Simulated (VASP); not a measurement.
Set up this calculation in VASP 6.6.1, as the native input.

* Task: single point
* Functional: PBE
* Potentials or basis: VASP PAW PBE potentials, release 64 (Ac, As)
* Cutoff: 520 eV
* k mesh: 10 × 10 × 6
* Occupations: gaussian, width 0.05 eV
* Spin: no spin polarisation
* Dipole correction: no
* k mesh for the DOS: 15 × 15 × 9
* Occupations for the DOS: tetrahedron
* Further INCAR settings: ALGO = Normal; EDIFF = 1e-06; NBANDS = 24

The system is AcAs.

```
Ac As
1.0
     4.42876    0.00000    0.00000
    -2.21438    3.83542    0.00000
     0.00000    0.00000    7.74688
Ac As
2 2
Direct
  0.33333 0.66667 0.25000
  0.66667 0.33333 0.75000
  0.00000 0.00000 0.00000
  0.00000 0.00000 0.50000
```

One way to write it, as run:

POSCAR

```
AcAs
1.0
    4.4287631853      0.0000000000      0.0000000000
   -2.2143815927      3.8354214259      0.0000000000
    0.0000000000      0.0000000000      7.7468784816
Ac As
2 2
Direct
    0.3333333333      0.6666666667      0.2500000000
    0.6666666667      0.3333333333      0.7500000000
    0.0000000000      0.0000000000      0.0000000000
    0.0000000000      0.0000000000      0.5000000000
```

INCAR.step1

```
ALGO     = Normal         # electronic algorithm
EDIFF    = 1E-6           # SCF threshold, eV
ENCUT    = 520            # plane-wave cutoff, eV
GGA      = PE             # functional
ISIF     = 2              # what is computed and relaxed
ISMEAR   = 0              # smearing method
LASPH    = T              # aspherical terms in the spheres
LCHARG   = T              # write CHGCAR
LMAXMIX  = 6              # l up to which the mixer works
LREAL    = F              # projectors in reciprocal space
LWAVE    = F              # write WAVECAR
NBANDS   = 24             # bands
NELM     = 100            # most SCF steps
PREC     = Accurate       # precision mode
SIGMA    = 0.05           # smearing width, eV
```

KPOINTS.step1

```
k-points
0
Gamma
  10 10 6
```

INCAR.step2

```
ALGO     = Normal         # electronic algorithm
EDIFF    = 1E-6           # SCF threshold, eV
ENCUT    = 520            # plane-wave cutoff, eV
GGA      = PE             # functional
ICHARG   = 11             # starting density
ISIF     = 2              # what is computed and relaxed
ISMEAR   = -5             # smearing method
LASPH    = T              # aspherical terms in the spheres
LCHARG   = F              # write CHGCAR
LMAXMIX  = 6              # l up to which the mixer works
LORBIT   = 10             # projections on sites
LREAL    = F              # projectors in reciprocal space
LWAVE    = F              # write WAVECAR
NBANDS   = 24             # bands
NEDOS    = 1001           # points of the DOS
NELM     = 100            # most SCF steps
PREC     = Accurate       # precision mode
SIGMA    = 0.05           # smearing width, eV
```

KPOINTS.step2

```
k-points
0
Gamma
  15 15 9
```

Potentials or basis: VASP PAW PBE potentials, release 64 (Ac, As).

Command:

```bash
$ cat potpaw_PBE.64/Ac/POTCAR potpaw_PBE.64/As/POTCAR > POTCAR
$ cp INCAR.step1 INCAR
$ cp KPOINTS.step1 KPOINTS
$ mpirun -np 1 vasp_std > vasp.out
$ cp INCAR.step2 INCAR
$ cp KPOINTS.step2 KPOINTS
$ mpirun -np 1 vasp_std > vasp.out
```

Results of the run:

The valence electrons inside the program's atomic spheres are Ac 8.24; As 2.82.

It took 3.4 min on 1 thread of Intel(R) Xeon(R) 6975P-C (Granite Rapids), with other jobs on the host, peak memory 0.59 GiB.
